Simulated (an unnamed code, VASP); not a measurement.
## MoS: VASP beside the unnamed code

Contents of INCAR:

```
SYSTEM = MoS
ALGO     = Normal         ! electronic algorithm
EDIFF    = 1E-6           ! SCF threshold, eV
ENCUT    = 520            ! plane-wave cutoff, eV
GGA      = PE             ! functional
ISIF     = 2              ! what is computed and relaxed
ISMEAR   = 0              ! smearing method
ISPIN    = 2              ! spin polarisation
LASPH    = .TRUE.         ! aspherical terms in the spheres
LCHARG   = .TRUE.         ! write CHGCAR
LDAU     = .TRUE.         ! DFT+U
LDAUJ    = 0 0          
LDAUL    = 2 -1           ! shell
LDAUPRINT= 1            
LDAUTYPE = 2            
LDAUU    = 4.38 0         ! U, eV
LELF     = .TRUE.         ! ELF
LMAXMIX  = 4              ! l up to which the mixer works
LORBIT   = 11             ! projections on sites
LREAL    = .FALSE.        ! projectors in reciprocal space
LVHAR    = .TRUE.       
LWAVE    = .FALSE.        ! write WAVECAR
MAGMOM   = 2 0            ! initial moments
NBANDS   = 21             ! bands
NELM     = 150            ! most SCF steps
PREC     = Accurate       ! precision mode
SIGMA    = 0.1            ! smearing width, eV
```

File KPOINTS:

```
k-points
0
G
  14 14 14
  0 0 0
```

POSCAR

```
MoS
1.0
    0.0000000000      2.8925865923      2.8925865923
    2.8925865923      0.0000000000      2.8925865923
    2.8925865923      2.8925865923      0.0000000000
Mo S
1 1
Direct
    0.0000000000      0.0000000000      0.0000000000
    0.5000000000      0.5000000000      0.5000000000
```

Input for the unnamed code:

```yaml
crystal:
  lattice:
    - [0.0, 2.8925865899, 2.8925865899]
    - [2.8925865899, 0.0, 2.8925865899]
    - [2.8925865899, 2.8925865899, 0.0]
  atoms:
    - { symbol: Mo, position: [0.0, 0.0, 0.0], spin: 2.0 }
    - { symbol: S, position: [0.5, 0.5, 0.5] }
basis:
  ecutwfc: 420
kpoints:
  mp_grid: { grid: [14, 14, 14] }
hamiltonian:
  xc: pbe
  hubbard: { sites: [{ species: Mo, l: d, u_eff: 4.38 }] }
scf:
  occupations: { method: gaussian, width: 0.1 }
output:
  forces: true
  stress: true
  eigenvalues: true
  populations: true
  write_density: true
  write_potential: true
  elf: true
  volumetric_format: npy
magnetization:
  spin_polarized: true
```

Alike in both runs: task single point; functional PBE; k mesh 14 × 14 × 14; occupations gaussian, width 0.1 eV; collinear spin; Hubbard terms Mo d U = 4.38 eV.

|  | VASP | unnamed code |
| --- | --- | --- |
| version | VASP 6.6.1 | unnamed code |
| potentials or method | VASP PAW PBE potentials, release 64 (Mo_sv, S) | scalar-relativistic, plane waves, PAW |
| plane-wave cutoff (eV) | 520 | 420 |
| valence electrons in the cell | 20 | 20 |

The unnamed code gave:

- gap on the k mesh at the Fermi level (eV): none
- pressure (GPa): -8.7
- net moment per atom (μB): 2.00
- size of the moment on the site where the two differ most (μB): 3.45

Problem. Which values does VASP return?

Solution. gap on the k mesh at the Fermi level (eV): none; pressure (GPa): -10.1; net moment per atom (μB): 2.00; size of the moment on the site where the two differ most (μB): 3.65.

Site moments also hang on the region over which each program counts them. The programs project onto different local orbitals, so the same U acts differently, and such runs can settle in different states. A gap of «none» marks a metal or a gap that the smearing closes. The unnamed code's warnings: filled band counts differ across k points.

Time and hardware:

- unnamed code: 63 s of wall time on 1 thread of an Intel Xeon Platinum 8259CL (Skylake/Cascade Lake), started by `dft run input.yaml --threads 1 --pin off --max-ram 2560MiB --backend cpu --events-out ev --progress --plain --runs-dir out`.

Each run was timed once on a shared host, so it is rough. A time includes anything else that the run computed. The unnamed code was a development build.
